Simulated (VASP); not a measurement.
Here is a VASP 6.6.1 calculation.

The input INCAR:

```
ALGO = Normal ; EDIFF = 1E-8
ENCUT = 600 ; GGA_COMPAT = False
IBRION = 8 ; ISIF = 2
ISMEAR = -5 ; LASPH = True
LCHARG = True ; LREAL = False
LWAVE = False ; NBANDS = 11
NELM = 120 ; NSW = 1
PREC = Accurate ; SIGMA = 0.1
```

The input KPOINTS:

```
k-points
0
Gamma
  10 10 10
```

Contents of POSCAR:

```
SiC
1.0
    0.0000000000      2.1426236296      2.1426236296
    2.1426236296      0.0000000000      2.1426236296
    2.1426236296      2.1426236296      0.0000000000
Si C
1 1
Direct
    0.0000000000      0.0000000000      0.0000000000
    0.7500000000      0.7500000000      0.7500000000
```

Potentials or basis: VASP PAW LDA potentials, release 64 (Si, C).

Command:

```sh
$ cat potpaw_LDA.64/Si/POTCAR potpaw_LDA.64/C/POTCAR > POTCAR
$ mpirun -np 1 vasp_std > vasp.out
```

Question: Estimate the highest phonon frequency at Γ, LO-TO splitting left out.

Answer: 826 cm⁻¹.

Phonon frequencies in cm⁻¹ (negative: imaginary):
| q point | frequencies |
| --- | --- |
| (0.000, 0.000, 0.000) | 0 0 0 826 826 826 |

Caveat: the cell stands under pressure or tension, which shifts response properties.

Run time: the LDA phonon run behind this needed 47 s of wall time on one MPI rank of Intel Xeon 8481C. The host was shared with other jobs, which can slow a run.
